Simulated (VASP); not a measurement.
## CrSeS: relaxation of cell and atoms with PBEsol

The system is CrSeS, a slab with vacuum.

```xyz
3
Lattice="3.1264 0.0000 0.0000 -1.5632 2.7075 0.0000 0.0000 0.0000 30.2577" Properties=species:S:1:pos:R:3 pbc="T T T"
Cr    0.0000    1.8050    9.0621
S     1.5632    0.9025   10.4892
Se    1.5632    0.9025    7.4487
```

```yaml
Program: VASP 6.6.1
Task: relaxation of cell and atoms
Functional: PBEsol
Potentials_or_basis: VASP PAW PBE potentials, release 64 (Cr_pv, S, Se)
Cutoff: 500 eV
k_mesh: 12 × 12 × 1
Occupations: fermi-dirac, width 0.02 eV
Spin: no spin polarisation
Dipole_correction: yes
Further_INCAR_settings: ALGO = Normal; EDIFF = 1e-07; NELMDL = -8; IBRION = 2; EDIFFG = -0.005; NSW = 80; ISIF = 3
```

```
Relaxed cell                          : a = 3.072 Å, b = 3.072 Å, c = 30.165 Å, α = 90.00°, β = 90.00°, γ = 120.00°
Space group after relaxing (to 0.1 Å) : P3m1 (No. 156)
Energy gained by relaxing             : 10.8 meV/atom
Ionic steps                           : 10
Largest force after relaxing          : 0.003 eV/Å
Band gap on the k mesh                : 0.94 eV
```

Forces in eV/Å, atoms in the order of the input:
```
Cr   0.000  0.000  0.000
S    0.000  0.000  0.003
Se   0.000  0.000 -0.003
```

The path:
```tsv
step	energy change (eV)	largest force (eV/Å)	pressure (GPa)	volume (Å³)
1	0.0000	0.3735	-0.93	256.12
2	0.0166	0.9286	1.31	238.16
3	-0.0285	0.1703	-0.02	247.91
4	-0.0322	0.0322	-0.01	246.53
5	-0.0322	0.0312	-0.01	246.56
6	-0.0322	0.0196	0.01	246.39
7	-0.0323	0.0056	0.00	246.45
8	-0.0323	0.0056	0.00	246.46
9	-0.0323	0.0037	-0.01	246.52
10	-0.0323	0.0032	0.00	246.48
```

Final structure:
```
Cr S Se
1.0
     3.07168    0.00000    0.00000
    -1.53584    2.66016    0.00000
     0.00000    0.00000   30.16460
Cr S Se
1 1 1
Direct
  0.33333 0.66667 0.29949
  0.66667 0.33333 0.34660
  0.66667 0.33333 0.24624
```

Levels at points of the mesh, in eV from the valence-band top:
```csv
k point,band 9,band 10,band 11,band 12,band 13,band 14,band 15,band 16
"(0.00, 0.00, 0.00)",-1.93,-0.88,-0.88,-0.07,2.93,2.93,3.39,3.39
"(0.50, 0.00, 0.00)",-2.51,-1.70,-0.71,-0.65,1.21,1.47,3.16,3.45
```

It took 7.3 min on 1 thread of Intel(R) Xeon(R) 6975P-C (Granite Rapids), on a shared host, peak memory 0.43 GiB.

Caveat: the PAW data sets were made with another functional, which shifts forces and pressure a little. Spin polarisation is off, so any magnetic state and its effect on volume and gap are missing.
